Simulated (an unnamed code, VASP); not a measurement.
**ZrO2 in VASP and in the unnamed code**

```
CELL_PARAMETERS angstrom
0.00000 2.56788 2.78230
2.56788 0.00000 2.78230
2.56788 2.56788 0.00000
ATOMIC_POSITIONS crystal
Zr 0.00000 0.00000 0.00000
O 0.25000 0.25000 0.25000
O 0.75000 0.75000 0.75000
```

Alike in both runs: task single point; functional PBE; k mesh 8 × 8 × 8; occupations gaussian, width 0.05 eV; no spin polarisation.

|  | VASP | unnamed code |
| --- | --- | --- |
| version | VASP 6.6.1 | unnamed code |
| potentials or method | VASP PAW PBE potentials, release 64 (Zr_sv, O), cutoff 600 eV | scalar-relativistic, plane waves, PAW |
| valence electrons in the cell | 24 | 24 |

The unnamed code gave:

- gap on the k mesh at the Fermi level (eV): 2.29
- least direct gap on the mesh (eV): 2.76
- pressure (GPa): -17.6
- traceless stress, the component that is largest in VASP (GPa): -20.66

Which values does VASP return?

gap on the k mesh at the Fermi level (eV): 2.29; least direct gap on the mesh (eV): 2.75; pressure (GPa): -17.6; traceless stress, the component that is largest in VASP (GPa): -20.65.

The functional is the same, so the differences come from potentials, cutoffs and numerics.

Run times:

- unnamed code: 2 s of wall time on 1 thread of an Arm Neoverse V2, started by `dft run input.yaml --threads 1 --pin off --max-ram 2048MiB --backend cpu --events-out ev --progress --plain --runs-dir out`.

Each time is that of a single run on a host shared with other jobs, which can slow it. A run may also have computed things that aren't shown. The unnamed code was a development build. These times show the scale of the cost.
